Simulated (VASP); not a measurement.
# CsH (P6_3mc) in VASP: further runs

The runs below take CsH through relaxation of cell and atoms, with PBEsol.

Everything below comes from runs of VASP 6.6.1. Logs are shortened: lines on timing, memory, paths and dates and some standing lists are left out, and cuts for length are marked.

## 1. The cell of the first run

Symmetry: P6_3mc, No. 186, hexagonal system. The conventional cell has a = 4.690 Å, b = 4.690 Å, c = 7.659 Å, α = 90.00°, β = 90.00°, γ = 120.00°. Within 3.8 Å of Cs (site symmetry 3m) lie 4 H at 2.87 Å. Within 3.8 Å of H (site symmetry 3m) lie 4 Cs at 2.87 Å.

## 2. Relaxation of cell and atoms, PBEsol

The input, INCAR:

```
SYSTEM = CsH
PREC = Accurate ; ENCUT = 600
EDIFF = 1E-6 ; ISMEAR = 0
SIGMA = 0.02 ; LREAL = .FALSE.
LASPH = .TRUE. ; NELM = 100
ALGO = Normal ; ISIF = 3
LWAVE = .FALSE. ; LCHARG = .FALSE.
GGA = PS ; IBRION = 2
NSW = 50 ; EDIFFG = -0.03
```

The input, KPOINTS:

```
regular mesh
0
G
  6 6 3
  0 0 0
```

The input, POSCAR:

```
CsH
1.0
    4.6900000000      0.0000000000      0.0000000000
   -2.3450000000      4.0616591437      0.0000000000
    0.0000000000      0.0000000000      7.6587700000
Cs H
2 2
Direct
    0.3333333333      0.6666666667      0.0000000000
    0.6666666667      0.3333333333      0.5000000000
    0.3333333333      0.6666666667      0.3750000000
    0.6666666667      0.3333333333      0.8750000000
```

Potentials or basis: VASP PAW PBE potentials, release 64 (Cs_sv, H).

On the command line:

```sh
$ cat potpaw_PBE.64/Cs_sv/POTCAR potpaw_PBE.64/H/POTCAR > POTCAR
$ mpirun -np 1 vasp_std > vasp.out
```

OUTCAR:

```text
SYSTEM = CsH
   PREC = Accurate
   ENCUT = 600
   EDIFF = 1E-6
   ISMEAR = 0
   LREAL = .FALSE.
   LASPH = .TRUE.
   NELM = 100
   ISIF = 3
   GGA = PS
   IBRION = 2
   NSW = 50
   EDIFFG = -0.03

 ion  position               nearest neighbor table
   1  0.333  0.667  0.000-
   2  0.667  0.333  0.500-
   3  0.333  0.667  0.375-
   4  0.667  0.333  0.875-

  LATTYP: Found a hexagonal cell.
 ALAT       =     4.6900000000
 C/A-ratio  =     1.6330000000

  Lattice vectors:

 A1 = (   4.6900000000,   0.0000000000,   0.0000000000)
 A2 = (  -2.3450000000,   4.0616591437,   0.0000000000)
 A3 = (   0.0000000000,   0.0000000000,   7.6587700000)

Analysis of symmetry for initial positions (statically):
=====================================================================
 Subroutine PRICEL returns:
 Original cell was already a primitive cell.

 Routine SETGRP: Setting up the symmetry group for a
 hexagonal supercell.

 Subroutine GETGRP returns: Found 12 space group operations
 (whereof  6 operations were pure point group operations)
 out of a pool of 24 trial point group operations.

The static configuration has the point symmetry C_3v.
 The point group associated with its full space group is C_6v.

Analysis of symmetry for dynamics (positions and initial velocities):
=====================================================================
 Subroutine PRICEL returns:
 Original cell was already a primitive cell.

 Routine SETGRP: Setting up the symmetry group for a
 hexagonal supercell.

 Subroutine GETGRP returns: Found 12 space group operations
 (whereof  6 operations were pure point group operations)
 out of a pool of 24 trial point group operations.

The dynamic configuration has the point symmetry C_3v.
 The point group associated with its full space group is C_6v.

 Subroutine INISYM returns: Found 12 space group operations
 (whereof  6 operations are pure point group operations),
 and found     1 'primitive' translations

----------------------------------------------------------------------------------------

                                     Primitive cell

  volume of cell :     145.8933

  direct lattice vectors                    reciprocal lattice vectors
     4.690000000  0.000000000  0.000000000     0.213219616  0.123102403  0.000000000
    -2.345000000  4.061659144  0.000000000     0.000000000  0.246204806  0.000000000
     0.000000000  0.000000000  7.658770000     0.000000000  0.000000000  0.130569269

  length of vectors
     4.690000000  4.690000000  7.658770000     0.246204806  0.246204806  0.130569269

  position of ions in fractional coordinates (direct lattice)
     0.333333333  0.666666667  0.000000000
     0.666666667  0.333333333  0.500000000
     0.333333333  0.666666667  0.375000000
     0.666666667  0.333333333  0.875000000

  ion indices of the primitive-cell ions
   primitive index   ion index
                 1           1
                 2           2
                 3           3
                 4           4

----------------------------------------------------------------------------------------

 KPOINTS: regular mesh

Automatic generation of k-mesh.
 Grid dimensions read from file:
 generate k-points for:    6    6    3

 Generating k-lattice:

  Cartesian coordinates                     Fractional coordinates (reciprocal lattice)
     0.035536603  0.020517067  0.000000000     0.166666667  0.000000000  0.000000000
     0.000000000  0.041034134  0.000000000     0.000000000  0.166666667  0.000000000
     0.000000000  0.000000000  0.043523090     0.000000000  0.000000000  0.333333333

  Length of vectors
     0.041034134  0.041034134  0.043523090

  Shift w.r.t. Gamma in fractional coordinates (k-lattice)
     0.000000000  0.000000000  0.000000000

 Subroutine IBZKPT returns following result:
 ===========================================

 Found     14 irreducible k-points:

 Following reciprocal coordinates:
            Coordinates               Weight
  0.000000  0.000000  0.000000      1.000000
  0.166667  0.000000  0.000000      6.000000
  0.333333  0.000000  0.000000      6.000000
  0.500000  0.000000  0.000000      3.000000
  0.166667  0.166667  0.000000      6.000000
  0.333333  0.166667  0.000000     12.000000
  0.333333  0.333333  0.000000      2.000000
  0.000000  0.000000  0.333333      2.000000
  0.166667  0.000000  0.333333     12.000000
  0.333333  0.000000  0.333333     12.000000
  0.500000  0.000000  0.333333      6.000000
  0.166667  0.166667  0.333333     12.000000
  0.333333  0.166667  0.333333     24.000000
  0.333333  0.333333  0.333333      4.000000
   k-points           NKPTS =     14   k-points in BZ     NKDIM =     14   number of bands    NBANDS=     14
   number of dos      NEDOS =    301   number of ions     NIONS =      4
   total plane-waves  NPLWV = 102400
   dimension x,y,z NGX =    40 NGY =   40 NGZ =   64
   dimension x,y,z NGXF=    80 NGYF=   80 NGZF=  128
   ions per type =               2   2
   NGX,Y,Z   is equivalent  to a cutoff of  14.18, 14.18, 13.89 a.u.
   NGXF,Y,Z  is equivalent  to a cutoff of  28.36, 28.36, 27.78 a.u.
 SYSTEM =  CsH
   PREC   = accura    normal or accurate (medium, high low for compatibility)
   ISTART =      0    job   : 0-new  1-cont  2-samecut
   ICHARG =      2    charge: 1-file 2-atom 10-const
   ISPIN  =      1    spin polarized calculation?
   LNONCOLLINEAR =      F non collinear calculations
   LSORBIT =      F    spin-orbit coupling
   LASPH  =      T    aspherical Exc in radial PAW
   ENCUT  =  600.0 eV  44.10 Ry    6.64 a.u.   9.37  9.37 15.30*2*pi/ulx,y,z
   NELM   =    100;   NELMIN=  2; NELMDL= -5     # of ELM steps
   EDIFF  = 0.1E-05   stopping-criterion for ELM
   LREAL  =      F    real-space projection
   EDIFFG = -.3E-01   stopping-criterion for IOM
   NSW    =     50    number of steps for IOM
   IBRION =      2    ionic relax: 0-MD 1-quasi-New 2-CG
   NFREE  =      1    steps in history (QN), initial steepest desc. (CG)
   ISIF   =      3    stress and relaxation
   ISYM   =      2    0-nonsym 1-usesym 2-fastsym
   POTIM  = 0.5000    time-step for ionic-motion
   TEBEG  =    0.0;   TEEND  =   0.0 temperature during run
   PSTRESS=    0.0 pullay stress
   NELECT =      20.0000    total number of electrons
   NUPDOWN=      -1.0000    fix difference up-down
   EMIN   =  10.00;   EMAX   =-10.00  energy-range for DOS
   EFERMI =   0.00;   METHOD = LEGACY
   ISMEAR =     0;   SIGMA  =   0.02  broadening in eV -4-tet -1-fermi 0-gaus
   EFERMI_NEDOS =   21; number of points for ismear=-14 and -15
   IALGO  =     38    algorithm
   IMIX   =      4    mixing-type and parameters
     AMIX     =   0.40;   BMIX     =  1.00
     AMIX_MAG =   1.60;   BMIX_MAG =  1.00
  volume/ion in A,a.u.               =      36.47       246.13
  Fermi-wavevector in a.u.,A,eV,Ry     =   0.844124  1.595164  9.694774  0.712546
  Thomas-Fermi vector in A             =   1.959102
   LORBIT       =      0    0 simple, 1 ext, 2 COOP (PROOUT), +10 PAW based schemes
   GGA     = PS    functional components
   LHFCALC =     F    Hartree Fock is set to
   AEXX    =    0.0000 exact exchange contribution
   IVDW    =     0    specifies the selected vdW correction
   LEPSILON=     F    determine dielectric tensor
   LRPA    =     F    only Hartree local field effects (RPA)
 conjugate gradient relaxation of ions
 non-spin polarized calculation
 Gauss-broadening in eV      SIGMA  =   0.02
  energy-cutoff  :      600.00
  volume of cell :      145.89
 maximum number of plane-waves:      4903
 NGX is ok and might be reduce to    40

--------------------------------------- Ionic step        1  -------------------------------------------

 number of electron      20.0000001 magnetization

 Free energy of the ion-electron system (eV)
  ---------------------------------------------------
  ext. energy  EPLUGINS =         0.00000000
  ---------------------------------------------------
  free energy    TOTEN  =        -8.86921871 eV

  energy without entropy =       -8.86921871  energy(sigma->0) =       -8.86921871

------------------------ aborting loop because EDIFF is reached ----------------------------------------

  FORCE on cell =-STRESS in cart. coord.  units (eV):
  Direction    XX          YY          ZZ          XY          YZ          ZX
  --------------------------------------------------------------------------------------
  -------------------------------------------------------------------------------------
  Total        0.8231636      0.8231636      0.5625173      0.0000000      0.0000000      0.0000000
  in kB        9.0398535      9.0398535      6.1774763      0.0000000      0.0000000      0.0000000
  external PRESSURE =       8.0857278 kB  Pullay stress =       0.0000000 kB
[... 95 lines left out ...]
  FREE ENERGIE OF THE ION-ELECTRON SYSTEM (eV)
  ---------------------------------------------------
  free  energy   TOTEN  =        -8.9061321532 eV

  energy  without entropy=       -8.9061321532  energy(sigma->0) =       -8.90613215

 E-fermi :   0.6931     XC(G=0):  -6.7604

 val. band max:        0.5828567690   @ k =   0.3333   0.3333   0.3333
 cond. band min:       2.3319224176   @ k =   0.1667   0.1667   0.0000
 fundamental gap:      1.7490656485
 Fermi energy:         0.6931479217

 k-point     1 :       0.0000    0.0000    0.0000
  band No.  band energies     occupation
      1     -21.1704      2.00000
      2     -20.9298      2.00000
      3      -8.3583      2.00000
      4      -8.3583      2.00000
      5      -8.0365      2.00000
      6      -7.7059      2.00000
      7      -7.7059      2.00000
      8      -7.3660      2.00000
      9      -1.6321      2.00000
     10      -1.5465      2.00000
     11       2.6371      0.00000
     12       3.8824      0.00000
     13       3.8824      0.00000
     14       5.4952      0.00000
[... 207 lines left out ...]
      1     -21.0277      2.00000
      2     -21.0277      2.00000
      3      -8.6505      2.00000
      4      -8.6505      2.00000
      5      -8.3144      2.00000
      6      -7.8026      2.00000
      7      -7.6434      2.00000
      8      -7.6434      2.00000
      9       0.5829      2.00000
     10       0.5829      2.00000
     11       2.9880      0.00000
     12       3.5149      0.00000
     13       3.5149      0.00000
     14       3.7874      0.00000

[... ionic steps 4 to 27 ...]

--------------------------------------- Ionic step       28  -------------------------------------------

 number of electron      20.0000000 magnetization

------------------------ aborting loop because EDIFF is reached ----------------------------------------
[... 71 lines left out ...]
--------------------------------------- Ionic step       30  -------------------------------------------

 number of electron      19.9999999 magnetization

 Free energy of the ion-electron system (eV)
  ---------------------------------------------------
  ext. energy  EPLUGINS =         0.00000000
  ---------------------------------------------------
  free energy    TOTEN  =        -9.04935716 eV

  energy without entropy =       -9.04935716  energy(sigma->0) =       -9.04935716

 E-fermi :  -0.4587     XC(G=0):  -6.7055

 val. band max:       -0.5872189364   @ k =   0.3333   0.3333   0.3333
 cond. band min:       2.4042909234   @ k =   0.3333   0.0000   0.3333
 fundamental gap:      2.9915098599
 Fermi energy:        -0.4586624234

 k-point     1 :       0.0000    0.0000    0.0000
  band No.  band energies     occupation
      1     -21.6861      2.00000
      2     -21.5622      2.00000
      3      -8.8493      2.00000
      4      -8.5222      2.00000
      5      -8.5222      2.00000
      6      -8.2652      2.00000
      7      -8.2652      2.00000
      8      -8.0725      2.00000
      9      -1.9054      2.00000
     10      -1.3949      2.00000
     11       3.8050      0.00000
     12       3.9395      0.00000
     13       3.9395      0.00000
     14       4.7958      0.00000
[... 250 lines left out ...]
  FREE ENERGIE OF THE ION-ELECTRON SYSTEM (eV)
  ---------------------------------------------------
  free  energy   TOTEN  =        -9.0493571637 eV

  energy  without entropy=       -9.0493571637  energy(sigma->0) =       -9.04935716

 reached required accuracy - stopping structural energy minimisation
```

Wall time 11 min (1 thread of Intel Xeon Platinum 8488C (Sapphire Rapids), shared host); peak memory 0.33 GiB.

What came out:

```
Free energy                           : -9.0494 eV
Relaxed volume                        : 36.65 Å³/atom
Relaxed cell                          : a = 5.218 Å, b = 5.218 Å, c = 6.216 Å, α = 90.00°, β = 90.00°, γ = 120.00°
Space group after relaxing (to 0.1 Å) : P6_3/mmc (No. 194)
Energy gained by relaxing             : 45.0 meV/atom
Ionic steps                           : 30
Pressure after relaxing               : 0.0 GPa
Band gap on the k mesh                : 2.99 eV (least direct gap 3.13 eV)
```

Step by step:
```tsv
step	energy change (eV)	largest force (eV/Å)	pressure (GPa)	volume (Å³)
1	0.0000	0.0200	0.81	145.89
2	-0.0173	0.0242	0.57	149.81
3	-0.0369	0.0313	0.01	160.58
4	-0.0370	0.0315	-0.01	161.07
5	-0.0369	0.0316	-0.03	161.38
6	-0.0376	0.0324	-0.03	161.36
7	-0.0393	0.0349	-0.03	161.30
8	-0.0425	0.0403	-0.03	161.15
9	-0.0477	0.0591	-0.04	160.73
10	-0.0576	0.1191	-0.08	159.42
11	-0.0712	0.3009	-0.03	154.81
12	1.6733	0.5231	6.14	136.86
13	0.0603	0.5538	0.34	154.57
14	0.0474	0.5279	0.30	154.77
15	0.0130	0.4551	0.19	155.36
16	-0.0397	0.3306	-0.02	156.51
17	-0.0941	0.1525	-0.27	158.70
18	-0.1016	0.0982	-0.35	159.61
19	-0.1024	0.0801	-0.36	159.97
20	-0.1067	0.0808	-0.32	158.54
21	-0.1167	0.0833	-0.16	154.31
22	-0.1230	0.0875	0.24	146.08
23	-0.1287	0.0914	0.26	145.22
24	-0.1444	0.0983	0.36	142.62
25	-0.1555	0.0703	0.66	137.33
26	-0.1645	0.0380	0.53	139.15
27	-0.1692	0.0289	0.32	142.68
28	-0.1697	0.0140	0.35	141.93
29	-0.1764	0.0069	0.21	143.87
30	-0.1801	0.0005	0.03	146.60
```

Final structure:
```xyz
4
Lattice="5.2182 0.0000 0.0000 -2.6091 4.5191 0.0000 0.0000 0.0000 6.2164" Properties=species:S:1:pos:R:3 pbc="T T T"
Cs    0.0000    3.0128    5.8283
Cs    2.6091    1.5064    2.7200
H     0.0000    3.0128    2.7193
H     2.6091    1.5064    5.8276
```

Levels at points of the mesh, in eV from the valence-band top:
```csv
k point,band 6,band 7,band 8,band 9,band 10,band 11,band 12,band 13,band 14
"(0.00, 0.00, 0.00)",-7.68,-7.68,-7.49,-1.32,-0.81,4.39,4.53,4.53,5.38
"(0.50, 0.00, 0.00)",-7.92,-7.74,-7.65,-0.51,-0.41,3.13,3.98,4.60,5.26
```

Caveat: a cell axis changed by over 15 % at a fixed basis, so the end point is rough; the PAW data sets were made with another functional, which shifts forces and pressure a little; spin-orbit coupling is left out, which moves the levels of the heavy elements.

(Part 1 of 2 ends here.)
